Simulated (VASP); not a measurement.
A run of VASP 6.6.1:

File POSCAR:

```
LiTlSe2
1.0
    4.2639248165      0.0000000000      0.0000000000
    0.0000000000      4.2639248165      0.0000000000
    0.0000000000      0.0000000000      5.9802485813
Li Se Tl
1 2 1
Direct
    0.0000000000      0.0000000000      0.0000000000
    0.0000000000      0.5000000000      0.2292133903
    0.5000000000      0.0000000000      0.7707866097
    0.5000000000      0.5000000000      0.5000000000
```

INCAR.step1

```
SYSTEM = LiTlSe2
ALGO = Normal
EDIFF = 1E-8
ENCUT = 500
GGA = PS
ISMEAR = 0
LASPH = .True.
LCHARG = .False.
LREAL = .False.
LWAVE = .True.
NELM = 100
PREC = Accurate
SIGMA = 0.01
```

File INCAR.step2:

```
SYSTEM = LiTlSe2
ALGO = Exact
EDIFF = 1E-8
ENCUT = 500
GGA = PS
ISMEAR = 0
ISTART = 1
LASPH = .True.
LCHARG = .False.
LOPTICS = .True.
LREAL = .False.
LWAVE = .True.
NBANDS = 298
NELM = 1
PREC = Accurate
SIGMA = 0.01
```

File INCAR.step3:

```
SYSTEM = LiTlSe2
ALGO = EVGW0
EDIFF = 1E-8
ENCUT = 500
ENCUTGW = 200.0
GGA = PS
ISMEAR = 0
ISTART = 1
LASPH = .True.
LCHARG = .False.
LREAL = .False.
LWAVE = .False.
NBANDS = 298
NBANDSGW = 22
NELMGW = 1
NOMEGA = 96
OMEGAMAX = 20
PREC = Accurate
PRECFOCK = Fast
SIGMA = 0.01
```

KPOINTS

```
k-points
0
Gamma
  2 2 2
  0 0 0
```

Potentials or basis: VASP PAW PBE potentials, release 64 (Li_GW, Se_GW, Tl_d_GW).

Launch:

```sh
$ cat potpaw_PBE.64/Li_GW/POTCAR potpaw_PBE.64/Se_GW/POTCAR potpaw_PBE.64/Tl_d_GW/POTCAR > POTCAR
$ cp INCAR.step1 INCAR
$ mpirun -np 1 vasp_std > vasp.out
$ cp INCAR.step2 INCAR
$ mpirun -np 1 vasp_std > vasp.out
$ cp INCAR.step3 INCAR
$ mpirun -np 1 vasp_std > vasp.out
```

Hardware: 1 thread of Intel(R) Xeon(R) 6975P-C (Granite Rapids), with other jobs on the host.

**Question.** Estimate the wall time of this run.

**Answer.** Run time: 7.7 min on 1 thread of Intel(R) Xeon(R) 6975P-C (Granite Rapids) (shared host), peak memory 1.8 GiB. Counts: k points 6.
